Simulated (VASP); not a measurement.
Set up this calculation in VASP 6.6.1, as the native input.

```
Task                   : relaxation of cell and atoms
Functional             : PBE
Dispersion             : D3(BJ)
Potentials or basis    : VASP PAW PBE potentials, release 64 (Si, N)
Cutoff                 : 600 eV
k mesh                 : 6 × 6 × 8
Occupations            : gaussian, width 0.02 eV
Spin                   : no spin polarisation
Dipole correction      : no
Further INCAR settings : ALGO = Normal; EDIFF = 1e-07; IBRION = 2; EDIFFG = -0.005; NSW = 100; ISIF = 3
```

The structure of Si3N4 lies in POSCAR:

```
Si3N4
1.0
    7.6190526370      0.0000000000      0.0000000000
   -3.8095263185      6.5982931364      0.0000000000
    0.0000000000      0.0000000000      2.9113636907
Si N
6 8
Direct
    0.1741197414      0.7679185516      0.2500000000
    0.4062011898      0.1741197414      0.7500000000
    0.2320814484      0.4062011898      0.2500000000
    0.8258802586      0.2320814484      0.7500000000
    0.5937988102      0.8258802586      0.2500000000
    0.7679185516      0.5937988102      0.7500000000
    0.3333333333      0.6666666667      0.2500000000
    0.6666666667      0.3333333333      0.7500000000
    0.3299555990      0.0299427533      0.2500000000
    0.3000128457      0.3299555990      0.7500000000
    0.9700572467      0.3000128457      0.2500000000
    0.6700444010      0.9700572467      0.7500000000
    0.6999871543      0.6700444010      0.2500000000
    0.0299427533      0.6999871543      0.7500000000
```

One way to write it, as run:

INCAR

```
SYSTEM = Si3N4
  PREC = Accurate
  ENCUT = 600
  EDIFF = 1E-7
  ISMEAR = 0
  SIGMA = 0.02
  LREAL = .FALSE.
  LASPH = .TRUE.
  NELM = 100
  ALGO = Normal
  ISIF = 3
  LWAVE = .FALSE.
  LCHARG = .FALSE.
  GGA = PE
  IVDW = 12
  IBRION = 2
  NSW = 100
  EDIFFG = -0.005
```

KPOINTS

```
regular mesh
0
G
  6 6 8
  0 0 0
```

Potentials or basis: VASP PAW PBE potentials, release 64 (Si, N).

The run is started by

```console
$ cat potpaw_PBE.64/Si/POTCAR potpaw_PBE.64/N/POTCAR > POTCAR
$ mpirun -np 1 vasp_std > vasp.out
```

It gave:

| Item | Value |
| --- | --- |
| Relaxed volume | 10.44 Å³/atom |
| Relaxed cell | a = 7.615 Å, b = 7.615 Å, c = 2.910 Å, α = 90.00°, β = 90.00°, γ = 120.00° |
| Space group after relaxing (to 0.1 Å) | P6_3/m (No. 176) |
| Energy gained by relaxing | 0.0 meV/atom |
| Ionic steps | 3 |
| Pressure after relaxing | 0.0 GPa |
| Band gap on the k mesh | 4.32 eV (least direct gap 4.51 eV) |
| Dispersion energy per atom | -0.256 eV |

Wall time 27 min on 1 thread of Intel Xeon 8259CL, on a shared host, peak memory 0.43 GiB.
